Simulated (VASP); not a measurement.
# SiC (P6_3mc) in VASP: single point with BLYP

Aim: the single point of SiC with BLYP.

Everything below comes from runs of VASP 6.6.1. Logs are shortened: lines on timing, memory, paths and dates and some standing lists are left out, and cuts for length are marked.

## (1) The cell of the first run

It takes space group P6_3mc (No. 186, hexagonal). Conventional cell: a = 3.076 Å, b = 3.076 Å, c = 5.048 Å, α = 90.00°, β = 90.00°, γ = 120.00°. Si (site symmetry 3m) has 4 C at 1.87 to 1.94 Å within 2.5 Å. C (site symmetry 3m) has 4 Si at 1.87 to 1.94 Å within 2.5 Å.

## (2) Single point, BLYP

File INCAR:

```
SYSTEM = SiC
  PREC = Accurate
  ENCUT = 600
  EDIFF = 1E-6
  ISMEAR = 0
  SIGMA = 0.01
  LREAL = .False.
  LASPH = .True.
  NELM = 120
  ALGO = Normal
  ISIF = 2
  LWAVE = .False.
  LCHARG = .False.
  GGA = B5
  ALDAX = 1.0
  AGGAX = 1.0
  AGGAC = 1.0
  ALDAC = 0.0
  NBANDS = 16
  GGA_COMPAT = .False.
```

File KPOINTS:

```
Automatic mesh
0
Gamma
  12 12 4
  0 0 0
```

File POSCAR:

```
SiC
1.0
    3.0760000000      0.0000000000      0.0000000000
   -1.5380000000      2.6638941400      0.0000000000
    0.0000000000      0.0000000000      5.0480000000
Si C
2 2
Direct
    0.3333333340      0.6666666679      0.0000000000
    0.6666666660      0.3333333321      0.5000000000
    0.3333333340      0.6666666679      0.3850000000
    0.6666666660      0.3333333321      0.8850000000
```

Potentials or basis: VASP PAW PBE potentials, release 64 (Si, C).

On the command line:

```
> cat potpaw_PBE.64/Si/POTCAR potpaw_PBE.64/C/POTCAR > POTCAR
> mpirun -np 1 vasp_std > vasp.out
```

OUTCAR:

```text
SYSTEM = SiC
   PREC = Accurate
   ENCUT = 600
   EDIFF = 1E-6
   ISMEAR = 0
   LREAL = .False.
   LASPH = .True.
   NELM = 120
   ISIF = 2
   GGA = B5

 ion  position               nearest neighbor table
   1  0.333  0.667  0.000-   4 1.87   4 1.87   4 1.87   3 1.94   2 3.09   2 3.09   2 3.09   2 3.09
                             2 3.09   2 3.09
   2  0.667  0.333  0.500-   3 1.87   3 1.87   3 1.87   4 1.94   1 3.09   1 3.09   1 3.09   1 3.09
                             1 3.09   1 3.09
   3  0.333  0.667  0.385-   2 1.87   2 1.87   2 1.87   1 1.94
   4  0.667  0.333  0.885-   1 1.87   1 1.87   1 1.87   2 1.94

  LATTYP: Found a hexagonal cell.
 ALAT       =     3.0760000000
 C/A-ratio  =     1.6410923277

  Lattice vectors:

 A1 = (   3.0760000000,   0.0000000000,   0.0000000000)
 A2 = (  -1.5380000000,   2.6638941400,   0.0000000000)
 A3 = (   0.0000000000,   0.0000000000,   5.0480000000)

Analysis of symmetry for initial positions (statically):
=====================================================================
 Subroutine PRICEL returns:
 Original cell was already a primitive cell.

 Routine SETGRP: Setting up the symmetry group for a
 hexagonal supercell.

 Subroutine GETGRP returns: Found 12 space group operations
 (whereof  6 operations were pure point group operations)
 out of a pool of 24 trial point group operations.

The static configuration has the point symmetry C_3v.
 The point group associated with its full space group is C_6v.

Analysis of symmetry for dynamics (positions and initial velocities):
=====================================================================
 Subroutine PRICEL returns:
 Original cell was already a primitive cell.

 Routine SETGRP: Setting up the symmetry group for a
 hexagonal supercell.

 Subroutine GETGRP returns: Found 12 space group operations
 (whereof  6 operations were pure point group operations)
 out of a pool of 24 trial point group operations.

The dynamic configuration has the point symmetry C_3v.
 The point group associated with its full space group is C_6v.

 Subroutine INISYM returns: Found 12 space group operations
 (whereof  6 operations are pure point group operations),
 and found     1 'primitive' translations

----------------------------------------------------------------------------------------

                                     Primitive cell

  volume of cell :      41.3640

  direct lattice vectors                    reciprocal lattice vectors
     3.076000000  0.000000000  0.000000000     0.325097529  0.187695146  0.000000000
    -1.538000000  2.663894140  0.000000000     0.000000000  0.375390292  0.000000000
     0.000000000  0.000000000  5.048000000     0.000000000  0.000000000  0.198098257

  length of vectors
     3.076000000  3.075999998  5.048000000     0.375390292  0.375390292  0.198098257

  position of ions in fractional coordinates (direct lattice)
     0.333333334  0.666666668  0.000000000
     0.666666666  0.333333332  0.500000000
     0.333333334  0.666666668  0.385000000
     0.666666666  0.333333332  0.885000000

  ion indices of the primitive-cell ions
   primitive index   ion index
                 1           1
                 2           2
                 3           3
                 4           4

----------------------------------------------------------------------------------------

 KPOINTS: Automatic mesh

Automatic generation of k-mesh.
 Grid dimensions read from file:
 generate k-points for:   12   12    4

 Generating k-lattice:

  Cartesian coordinates                     Fractional coordinates (reciprocal lattice)
     0.027091461  0.015641262  0.000000000     0.083333333  0.000000000  0.000000000
     0.000000000  0.031282524  0.000000000     0.000000000  0.083333333  0.000000000
     0.000000000  0.000000000  0.049524564     0.000000000  0.000000000  0.250000000

  Length of vectors
     0.031282524  0.031282524  0.049524564

  Shift w.r.t. Gamma in fractional coordinates (k-lattice)
     0.000000000  0.000000000  0.000000000

 Subroutine IBZKPT returns following result:
 ===========================================

 Found     57 irreducible k-points:

 Following reciprocal coordinates:
            Coordinates               Weight
  0.000000  0.000000  0.000000      1.000000
  0.083333 -0.000000  0.000000      6.000000
  0.166667  0.000000  0.000000      6.000000
  0.250000  0.000000  0.000000      6.000000
  0.333333  0.000000  0.000000      6.000000
  0.416667  0.000000  0.000000      6.000000
[... 16 lines left out ...]
  0.250000  0.000000  0.250000     12.000000
  0.333333  0.000000  0.250000     12.000000
 [... further k-points ...]
   k-points           NKPTS =     57   k-points in BZ     NKDIM =     57   number of bands    NBANDS=     16
   number of dos      NEDOS =    301   number of ions     NIONS =      4
   total plane-waves  NPLWV =  31360
   dimension x,y,z NGX =    28 NGY =   28 NGZ =   40
   dimension x,y,z NGXF=    56 NGYF=   56 NGZF=   80
   ions per type =               2   2
   NGX,Y,Z   is equivalent  to a cutoff of  15.13, 15.13, 13.17 a.u.
   NGXF,Y,Z  is equivalent  to a cutoff of  30.27, 30.27, 26.35 a.u.
 SYSTEM =  SiC
   PREC   = accura    normal or accurate (medium, high low for compatibility)
   ISTART =      0    job   : 0-new  1-cont  2-samecut
   ICHARG =      2    charge: 1-file 2-atom 10-const
   ISPIN  =      1    spin polarized calculation?
   LNONCOLLINEAR =      F non collinear calculations
   LSORBIT =      F    spin-orbit coupling
   LASPH  =      T    aspherical Exc in radial PAW
   ENCUT  =  600.0 eV  44.10 Ry    6.64 a.u.   6.14  6.14 10.08*2*pi/ulx,y,z
   NELM   =    120;   NELMIN=  2; NELMDL= -5     # of ELM steps
   EDIFF  = 0.1E-05   stopping-criterion for ELM
   LREAL  =      F    real-space projection
   EDIFFG = 0.1E-04   stopping-criterion for IOM
   NSW    =      0    number of steps for IOM
   IBRION =     -1    ionic relax: 0-MD 1-quasi-New 2-CG
   NFREE  =      0    steps in history (QN), initial steepest desc. (CG)
   ISIF   =      2    stress and relaxation
   ISYM   =      2    0-nonsym 1-usesym 2-fastsym
   POTIM  = 0.5000    time-step for ionic-motion
   TEBEG  =    0.0;   TEEND  =   0.0 temperature during run
   PSTRESS=    0.0 pullay stress
   NELECT =      16.0000    total number of electrons
   NUPDOWN=      -1.0000    fix difference up-down
   EMIN   =  10.00;   EMAX   =-10.00  energy-range for DOS
   EFERMI =   0.00;   METHOD = LEGACY
   ISMEAR =     0;   SIGMA  =   0.01  broadening in eV -4-tet -1-fermi 0-gaus
   EFERMI_NEDOS =   21; number of points for ismear=-14 and -15
   IALGO  =     38    algorithm
   IMIX   =      4    mixing-type and parameters
     AMIX     =   0.40;   BMIX     =  1.00
     AMIX_MAG =   1.60;   BMIX_MAG =  1.00
  volume/ion in A,a.u.               =      10.34        69.78
  Fermi-wavevector in a.u.,A,eV,Ry     =   1.192817  2.254098 19.358549  1.422813
  Thomas-Fermi vector in A             =   2.328847
   LORBIT       =      0    0 simple, 1 ext, 2 COOP (PROOUT), +10 PAW based schemes
   GGA     = B5    functional components
   LHFCALC =     F    Hartree Fock is set to
   AEXX    =    0.0000 exact exchange contribution
   IVDW    =     0    specifies the selected vdW correction
   LEPSILON=     F    determine dielectric tensor
   LRPA    =     F    only Hartree local field effects (RPA)
 non-spin polarized calculation
 Gauss-broadening in eV      SIGMA  =   0.01
  energy-cutoff  :      600.00
  volume of cell :       41.36
 maximum number of plane-waves:      1404
 NGX is ok and might be reduce to    28

 number of electron      16.0000001 magnetization

 Free energy of the ion-electron system (eV)
  ---------------------------------------------------
  ext. energy  EPLUGINS =         0.00000000
  ---------------------------------------------------
  free energy    TOTEN  =       -27.23474162 eV

  energy without entropy =      -27.23474162  energy(sigma->0) =      -27.23474162

 E-fermi :   8.8710     XC(G=0): -10.6448

 val. band max:        8.8260890307   @ k =   0.0000   0.0000   0.0000
 cond. band min:      11.5008769400   @ k =   0.3333   0.3333   0.0000
 fundamental gap:      2.6747879093
 Fermi energy:         8.8710172368

 k-point     1 :       0.0000    0.0000    0.0000
  band No.  band energies     occupation
      1      -6.7680      2.00000
      2      -3.3265      2.00000
      3       0.2971      2.00000
      4       7.2743      2.00000
      5       7.2743      2.00000
      6       8.5398      2.00000
[... 8 lines left out ...]
     15      17.6295      0.00000
     16      20.3289      0.00000

 k-point     2 :       0.0833   -0.0000    0.0000
  band No.  band energies     occupation
      1      -6.6483      2.00000
      2      -3.2234      2.00000
      3       0.4066      2.00000
      4       6.6194      2.00000
      5       7.0738      2.00000
      6       8.0987      2.00000
[... 8 lines left out ...]
     15      17.9436      0.00000
     16      19.4216      0.00000

 k-point     3 :       0.1667    0.0000    0.0000
  band No.  band energies     occupation
      1      -6.2925      2.00000
      2      -2.9230      2.00000
      3       0.7245      2.00000
      4       5.1766      2.00000
      5       6.6151      2.00000
      6       7.0062      2.00000
[... 8 lines left out ...]
     15      18.4062      0.00000
     16      18.6769      0.00000

 k-point     4 :       0.2500    0.0000    0.0000
  band No.  band energies     occupation
      1      -5.7119      2.00000
      2      -2.4605      2.00000
      3       1.1943      2.00000
      4       3.5990      2.00000
      5       5.6396      2.00000
      6       6.1121      2.00000
[... 8 lines left out ...]
     15      18.8481      0.00000
     16      19.5833      0.00000
[... 324 lines left out ...]
 k-point    22 :       0.1667    0.0000    0.2500
  band No.  band energies     occupation
      1      -5.9954      2.00000
      2      -3.8407      2.00000
      3       2.0765      2.00000
      4       5.4443      2.00000
      5       6.3298      2.00000
      6       6.8086      2.00000
[... 8 lines left out ...]
     15      18.2579      0.00000
     16      19.4421      0.00000

 k-point    23 :       0.2500    0.0000    0.2500
  band No.  band energies     occupation
      1      -5.4197      2.00000
      2      -3.3235      2.00000
      3       2.2672      2.00000
      4       4.0905      2.00000
      5       4.9595      2.00000
      6       6.3208      2.00000
[... 8 lines left out ...]
     15      19.3742      0.00000
     16      19.7177      0.00000

 k-point    24 :       0.3333    0.0000    0.2500
  band No.  band energies     occupation
      1      -4.6521      2.00000
      2      -2.6830      2.00000
      3       1.6008      2.00000
      4       3.4318      2.00000
      5       3.9099      2.00000
      6       5.9117      2.00000
[... 8 lines left out ...]
     15      20.2652      0.00000
     16      20.5627      0.00000

 [... further k-points ...]
[... 5 lines left out ...]
  --------------------------------------------------------------------------------------
  -------------------------------------------------------------------------------------
  Total        2.5813787      2.5813787      1.5713704      0.0000000      0.0000000      0.0000000
  in kB       99.9861095     99.9861093     60.8648452      0.0000000      0.0000000      0.0000000
  external PRESSURE =      86.9456880 kB  Pullay stress =       0.0000000 kB

 VOLUME and BASIS-vectors are now :
 -----------------------------------------------------------------------------
  energy-cutoff  :      600.00
  volume of cell :       41.36
      direct lattice vectors                 reciprocal lattice vectors
     3.076000000  0.000000000  0.000000000     0.325097529  0.187695146  0.000000000
    -1.538000000  2.663894140  0.000000000     0.000000000  0.375390292  0.000000000
     0.000000000  0.000000000  5.048000000     0.000000000  0.000000000  0.198098257

 POSITION                                       TOTAL-FORCE (eV/Angst)
 -----------------------------------------------------------------------------------
      0.00000      1.77593      0.00000         0.000000      0.000000      0.761627
      1.53800      0.88796      2.52400         0.000000     -0.000000      0.761627
      0.00000      1.77593      1.94348        -0.000000     -0.000000     -0.761627
      1.53800      0.88796      4.46748         0.000000      0.000000     -0.761627
 -----------------------------------------------------------------------------------
    total drift:                               -0.000000     -0.000000     -0.000117

  FREE ENERGIE OF THE ION-ELECTRON SYSTEM (eV)
  ---------------------------------------------------
  free  energy   TOTEN  =       -27.2347416202 eV

  energy  without entropy=      -27.2347416202  energy(sigma->0) =      -27.23474162
```

Run time: 66 s. Hardware: 1 thread of Intel Xeon 8481C, shared host; peak memory 0.19 GiB.

What came out:

```
Free energy            : -27.2347 eV
Pressure               : 8.7 GPa
Largest force          : 0.762 eV/Å
Band gap on the k mesh : 2.67 eV (least direct gap 4.34 eV)
```

Forces on the atoms (eV/Å):
```
Si   0.000  0.000  0.762
Si   0.000  0.000  0.762
C    0.000  0.000 -0.762
C    0.000  0.000 -0.762
```

Caveat: the cell stands under pressure; the PAW data sets were made with another functional, which shifts forces and pressure a little. A k mesh can miss the band edges.
